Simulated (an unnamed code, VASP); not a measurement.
# MoW3: VASP beside the unnamed code

```
Mo W
1.0
     4.47893    0.00000    0.00000
     0.00000    4.47893    0.00000
     0.00000    0.00000    3.19833
Mo W
1 3
Direct
  0.50000 0.50000 0.50000
  0.00000 0.00000 0.50000
  0.00000 0.50000 0.00000
  0.50000 0.00000 0.00000
```

Change from the starting cell: species swapped into the Fe3Pt type (P4/mmm, No. 123).

Alike in both runs: functional PBE; k mesh 4 × 4 × 6; occupations gaussian, width 0.2 eV; no spin polarisation.

The unnamed code relaxed the structure, and its values are those at the end. VASP's run is a single point on that final structure, the one shown.

|  | VASP | unnamed code |
| --- | --- | --- |
| version | VASP 6.6.1 | unnamed code |
| potentials or method | VASP PAW PBE potentials, release 64 (Mo_sv, W_sv), cutoff 500 eV | scalar-relativistic, plane waves, PAW |
| valence electrons in the cell | 56 | 56 |

The unnamed code gave:

* gap on the k mesh at the Fermi level (eV): none
* pressure (GPa): 0.3

Q: Estimate VASP's values.

A: gap on the k mesh at the Fermi level (eV): none; pressure (GPa): 0.8.

A gap of «none» marks a metal or a gap that the smearing closes.

Spin-orbit coupling is off throughout.

Cost of the runs:

|  | VASP | unnamed code |
| --- | --- | --- |
| wall time | not given | 14 s |
| run on | 1 core | 1 thread |
| processor | Intel Xeon 8259CL | Arm Neoverse V1 |
| launch command | `mpirun -np 1 vasp_std > vasp.out` | `dft run input.yaml --threads 1 --pin off --max-ram 2560MiB --backend cpu --events-out ev --progress --plain --runs-dir out` |

Each time is that of a single run on a shared host, so it is rough. The unnamed code's time covers its whole relaxation, of 4 steps. The unnamed code was a development build.
